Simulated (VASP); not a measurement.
# S in VASP: a series of runs

S is run at these levels: PBE+D3(BJ); tasks: single point.

Everything below comes from runs of VASP 6.6.1. Logs are shortened: lines on timing, memory, paths and dates and some standing lists are left out, and cuts for length are marked.

## 1. The cell of the first run

The cell holds a sheet with vacuum, 4 atoms: a = 3.317 Å, b = 3.317 Å, c = 20.000 Å, α = 90.00°, β = 90.00°, γ = 120.00°.

## 2. Single point, PBE+D3(BJ)

Input file INCAR:

```
PREC     = Accurate       # precision mode
ENCUT    = 520            # plane-wave cutoff, eV
EDIFF    = 1E-6           # SCF threshold, eV
ISMEAR   = 0              # smearing method
SIGMA    = 0.1            # smearing width, eV
LREAL    = False          # projectors in reciprocal space
LASPH    = True           # aspherical terms in the spheres
NELM     = 100            # most SCF steps
ALGO     = Normal         # electronic algorithm
ISIF     = 2              # what is computed and relaxed
LWAVE    = False          # write WAVECAR
LCHARG   = False          # write CHGCAR
LDIPOL   = True         
IDIPOL   = 3            
DIPOL    = 0.5 0.5 0.500
GGA      = PE             # functional
IVDW     = 12             # dispersion correction
NBANDS   = 20             # bands
```

Input file KPOINTS:

```
Automatic mesh
0
Gamma
  6 6 1
```

Input file POSCAR:

```
S
1.0
    3.3172050000      0.0000000000      0.0000000000
   -1.6586020600      2.8727841200      0.0000000000
    0.0000000000      0.0000000000     20.0000000000
S
4
Direct
    0.6666666700      0.3333333300      0.4257500000
    0.3333333300      0.6666666700      0.3695819300
    0.0000000000      0.0000000000      0.5742500000
    0.3333333300      0.6666666700      0.6304180700
```

Potentials or basis: VASP PAW PBE potentials, release 64 (S).

Started as:

```console
$ cat potpaw_PBE.64/S/POTCAR > POTCAR
$ mpirun -np 1 vasp_std > vasp.out
```

OUTCAR:

```text
PREC = Accurate
   ENCUT = 520
   EDIFF = 1E-6
   ISMEAR = 0
   LREAL = False
   LASPH = True
   NELM = 100
   ISIF = 2
   GGA = PE
   IVDW = 12
 IVDW          = 12

 ion  position               nearest neighbor table
   1  0.667  0.333  0.426-   2 2.22   2 2.22   2 2.22
   2  0.333  0.667  0.370-   1 2.22   1 2.22   1 2.22
   3  0.000  0.000  0.574-   4 2.22   4 2.22   4 2.22
   4  0.333  0.667  0.630-   3 2.22   3 2.22   3 2.22

  LATTYP: Found a hexagonal cell.
 ALAT       =     3.3172050000
 C/A-ratio  =     6.0291721494

  Lattice vectors:

 A1 = (   3.3172050000,   0.0000000000,   0.0000000000)
 A2 = (  -1.6586020600,   2.8727841200,   0.0000000000)
 A3 = (   0.0000000000,   0.0000000000,  20.0000000000)

Analysis of symmetry for initial positions (statically):
=====================================================================
 Subroutine PRICEL returns:
 Original cell was already a primitive cell.

 Routine SETGRP: Setting up the symmetry group for a
 hexagonal supercell.

 Subroutine GETGRP returns: Found 12 space group operations
 (whereof  6 operations were pure point group operations)
 out of a pool of 24 trial point group operations.

The static configuration has the point symmetry C_3v.
 The point group associated with its full space group is D_3d.

Analysis of symmetry for dynamics (positions and initial velocities):
=====================================================================
 Subroutine PRICEL returns:
 Original cell was already a primitive cell.

 Routine SETGRP: Setting up the symmetry group for a
 hexagonal supercell.

 Subroutine GETGRP returns: Found 12 space group operations
 (whereof  6 operations were pure point group operations)
 out of a pool of 24 trial point group operations.

The dynamic configuration has the point symmetry C_3v.
 The point group associated with its full space group is D_3d.

 Subroutine INISYM returns: Found 12 space group operations
 (whereof  6 operations are pure point group operations),
 and found     1 'primitive' translations

----------------------------------------------------------------------------------------

                                     Primitive cell

  volume of cell :     190.5923

  direct lattice vectors                    reciprocal lattice vectors
     3.317205000  0.000000000  0.000000000     0.301458607  0.174047143  0.000000000
    -1.658602060  2.872784120  0.000000000     0.000000000  0.348094378  0.000000000
     0.000000000  0.000000000 20.000000000     0.000000000  0.000000000  0.050000000

  length of vectors
     3.317205000  3.317205058 20.000000000     0.348094384  0.348094378  0.050000000

  position of ions in fractional coordinates (direct lattice)
     0.666666670  0.333333330  0.425750000
     0.333333330  0.666666670  0.369581930
     0.000000000  0.000000000  0.574250000
     0.333333330  0.666666670  0.630418070

  ion indices of the primitive-cell ions
   primitive index   ion index
                 1           1
                 2           2
                 3           3
                 4           4

----------------------------------------------------------------------------------------

 KPOINTS: Automatic mesh

Automatic generation of k-mesh.
 Grid dimensions read from file:
 generate k-points for:    6    6    1

 Generating k-lattice:

  Cartesian coordinates                     Fractional coordinates (reciprocal lattice)
     0.050243101  0.029007857  0.000000000     0.166666667  0.000000000  0.000000000
     0.000000000  0.058015730  0.000000000     0.000000000  0.166666667  0.000000000
     0.000000000  0.000000000  0.050000000     0.000000000  0.000000000  1.000000000

  Length of vectors
     0.058015731  0.058015730  0.050000000

  Shift w.r.t. Gamma in fractional coordinates (k-lattice)
     0.000000000  0.000000000  0.000000000

 Subroutine IBZKPT returns following result:
 ===========================================

 Found      7 irreducible k-points:

 Following reciprocal coordinates:
            Coordinates               Weight
  0.000000  0.000000  0.000000      1.000000
  0.166667  0.000000  0.000000      6.000000
  0.333333  0.000000  0.000000      6.000000
  0.500000  0.000000  0.000000      3.000000
  0.166667  0.166667  0.000000      6.000000
  0.333333  0.166667  0.000000     12.000000
  0.333333  0.333333  0.000000      2.000000
   k-points           NKPTS =      7   k-points in BZ     NKDIM =      7   number of bands    NBANDS=     20
   number of dos      NEDOS =    301   number of ions     NIONS =      4
   total plane-waves  NPLWV = 117600
   dimension x,y,z NGX =    28 NGY =   28 NGZ =  150
   dimension x,y,z NGXF=    56 NGYF=   56 NGZF=  300
   ions per type =               4
   NGX,Y,Z   is equivalent  to a cutoff of  14.03, 14.03, 12.47 a.u.
   NGXF,Y,Z  is equivalent  to a cutoff of  28.07, 28.07, 24.94 a.u.
 SYSTEM =  unknown system
   PREC   = accura    normal or accurate (medium, high low for compatibility)
   ISTART =      0    job   : 0-new  1-cont  2-samecut
   ICHARG =      2    charge: 1-file 2-atom 10-const
   ISPIN  =      1    spin polarized calculation?
   LNONCOLLINEAR =      F non collinear calculations
   LSORBIT =      F    spin-orbit coupling
   LASPH  =      T    aspherical Exc in radial PAW
   ENCUT  =  520.0 eV  38.22 Ry    6.18 a.u.   6.17  6.17 37.19*2*pi/ulx,y,z
   NELM   =    100;   NELMIN=  2; NELMDL= -5     # of ELM steps
   EDIFF  = 0.1E-05   stopping-criterion for ELM
   LREAL  =      F    real-space projection
   EDIFFG = 0.1E-04   stopping-criterion for IOM
   NSW    =      0    number of steps for IOM
   IBRION =     -1    ionic relax: 0-MD 1-quasi-New 2-CG
   NFREE  =      0    steps in history (QN), initial steepest desc. (CG)
   ISIF   =      2    stress and relaxation
   ISYM   =      2    0-nonsym 1-usesym 2-fastsym
   POTIM  = 0.5000    time-step for ionic-motion
   TEBEG  =    0.0;   TEEND  =   0.0 temperature during run
   PSTRESS=    0.0 pullay stress
   NELECT =      24.0000    total number of electrons
   NUPDOWN=      -1.0000    fix difference up-down
   EMIN   =  10.00;   EMAX   =-10.00  energy-range for DOS
   EFERMI =   0.00;   METHOD = LEGACY
   ISMEAR =     0;   SIGMA  =   0.10  broadening in eV -4-tet -1-fermi 0-gaus
   EFERMI_NEDOS =   21; number of points for ismear=-14 and -15
   IALGO  =     38    algorithm
   IMIX   =      4    mixing-type and parameters
     AMIX     =   0.40;   BMIX     =  1.00
     AMIX_MAG =   1.60;   BMIX_MAG =  1.00
  volume/ion in A,a.u.               =      47.65       321.55
  Fermi-wavevector in a.u.,A,eV,Ry     =   0.820560  1.550633  9.161049  0.673318
  Thomas-Fermi vector in A             =   1.931563
   LORBIT       =      0    0 simple, 1 ext, 2 COOP (PROOUT), +10 PAW based schemes
   GGA     = PE    functional components
   LHFCALC =     F    Hartree Fock is set to
   AEXX    =    0.0000 exact exchange contribution
   IVDW    =    12    specifies the selected vdW correction
   LEPSILON=     F    determine dielectric tensor
   LRPA    =     F    only Hartree local field effects (RPA)
 non-spin polarized calculation
 Gauss-broadening in eV      SIGMA  =   0.10
  energy-cutoff  :      520.00
  volume of cell :      190.59
 maximum number of plane-waves:      5175
 NGX is ok and might be reduce to    28

 dipolmoment           0.000000      0.000000     -0.000000 electrons x Angstroem

 number of electron      24.0000000 magnetization

 dipolmoment           0.000000      0.000000      0.000000 electrons x Angstroem

 Free energy of the ion-electron system (eV)
  ---------------------------------------------------
  ext. energy  EPLUGINS =         0.00000000
  ---------------------------------------------------
  free energy    TOTEN  =       -11.73309169 eV

  energy without entropy =      -11.69574147  energy(sigma->0) =      -11.71441658

 E-fermi :   0.1354     XC(G=0):  -4.5067

 val. band max:       -0.0176840371   @ k =   0.1667   0.1667   0.0000
 cond. band min:       0.1416552478   @ k =   0.1667   0.1667   0.0000
 fundamental gap:      0.1593392849
 Fermi energy:         0.1353682695

 k-point     1 :       0.0000    0.0000    0.0000
  band No.  band energies     occupation
      1     -18.5735      2.00000
      2     -18.4649      2.00000
      3     -11.1960      2.00000
      4     -10.5340      2.00000
      5      -4.7167      2.00000
      6      -4.7167      2.00000
[... 12 lines left out ...]
     19       5.0656      0.00000
     20       6.2346      0.00000

 k-point     2 :       0.1667    0.0000    0.0000
  band No.  band energies     occupation
      1     -18.1813      2.00000
      2     -18.0758      2.00000
      3     -11.2864      2.00000
      4     -10.8032      2.00000
      5      -6.6679      2.00000
      6      -6.3681      2.00000
[... 12 lines left out ...]
     19       5.4030      0.00000
     20       5.8653      0.00000

 k-point     3 :       0.3333    0.0000    0.0000
  band No.  band energies     occupation
      1     -17.0734      2.00000
      2     -16.9825      2.00000
      3     -12.4109      2.00000
      4     -12.2616      2.00000
      5      -7.6514      2.00000
      6      -7.0699      2.00000
[... 12 lines left out ...]
     19       6.0388      0.00000
     20       6.5258      0.00000

 k-point     4 :       0.5000    0.0000    0.0000
  band No.  band energies     occupation
      1     -15.9546      2.00000
      2     -15.9530      2.00000
      3     -13.8051      2.00000
      4     -13.6817      2.00000
      5      -7.1631      2.00000
      6      -6.8392      2.00000
[... 12 lines left out ...]
     19       7.8381      0.00000
     20       7.8968      0.00000

 k-point     5 :       0.1667    0.1667    0.0000
  band No.  band energies     occupation
      1     -17.4234      2.00000
      2     -17.3260      2.00000
      3     -11.9060      2.00000
      4     -11.7078      2.00000
      5      -7.4230      2.00000
      6      -6.8579      2.00000
[... 12 lines left out ...]
     19       5.4060      0.00000
     20       6.0173      0.00000

 k-point     6 :       0.3333    0.1667    0.0000
  band No.  band energies     occupation
      1     -16.0946      2.00000
      2     -16.0290      2.00000
      3     -13.4830      2.00000
      4     -13.4039      2.00000
      5      -7.7928      2.00000
      6      -7.6217      2.00000
[... 12 lines left out ...]
     19       6.6284      0.00000
     20       7.1796      0.00000

 k-point     7 :       0.3333    0.3333    0.0000
  band No.  band energies     occupation
      1     -14.7456      2.00000
      2     -14.7433      2.00000
      3     -14.7433      2.00000
      4     -14.7261      2.00000
      5      -8.5257      2.00000
      6      -8.5257      2.00000
[... 12 lines left out ...]
     19       6.0727      0.00000
     20       6.8519      0.00000

------------------------ aborting loop because EDIFF is reached ----------------------------------------

 vacuum level on the upper side and lower side of the slab       (xc-potential included)        -0.008        -0.008

 Edisp (eV)   -0.96481

 E8    (eV) :    -0.3625

  FORCE on cell =-STRESS in cart. coord.  units (eV):
  Direction    XX          YY          ZZ          XY          YZ          ZX
  --------------------------------------------------------------------------------------
  -------------------------------------------------------------------------------------
  Total       4.28008     4.28008     1.92586     0.00000    -0.00000     0.00000
  in kB      35.97964    35.97964    16.18936     0.00001    -0.00000     0.00000
  external pressure =       29.38 kB  Pullay stress =        0.00 kB

 VOLUME and BASIS-vectors are now :
 -----------------------------------------------------------------------------
  energy-cutoff  :      520.00
  volume of cell :      190.59
      direct lattice vectors                 reciprocal lattice vectors
     3.317205000  0.000000000  0.000000000     0.301458607  0.174047143  0.000000000
    -1.658602060  2.872784120  0.000000000     0.000000000  0.348094378  0.000000000
     0.000000000  0.000000000 20.000000000     0.000000000  0.000000000  0.050000000

 POSITION                                       TOTAL-FORCE (eV/Angst)
 -----------------------------------------------------------------------------------
      1.65860      0.95759      8.51500         0.000000     -0.000000      1.134836
      0.00000      1.91519      7.39164         0.000000      0.000000     -1.022293
      0.00000      0.00000     11.48500        -0.000000      0.000000     -1.134836
      0.00000      1.91519     12.60836         0.000000     -0.000000      1.022293
 -----------------------------------------------------------------------------------
    total drift:                                0.000009     -0.000005     -0.000002

  FREE ENERGIE OF THE ION-ELECTRON SYSTEM (eV)
  ---------------------------------------------------
  free  energy   TOTEN  =       -12.6979038934 eV

  energy  without entropy=      -12.6605536741  energy(sigma->0) =      -12.67922878

 vacuum level on the upper side and lower side of the slab         4.345         4.345
```

Wall time 39 s (1 thread of Intel Xeon Platinum 8259CL at 2.50GHz (Skylake/Cascade Lake), shared host); peak memory 0.32 GiB.

Results:

```
Free energy                : -12.6979 eV
Largest force              : 1.135 eV/Å
Band gap on the k mesh     : zero (bands 12 and 13 overlap by 0.43 eV)
Dispersion energy per atom : -0.241 eV
```

Forces in eV/Å, atoms in the order of the input:
```
S    0.000  0.000  1.135
S    0.000  0.000 -1.022
S    0.000  0.000 -1.135
S    0.000  0.000  1.022
```

Caveat: the k points lie up to 0.36 Å⁻¹ apart.

(Part 1 of 3 ends here.)

The gap in the log of VASP goes by the Fermi energy; the results here count the filled bands.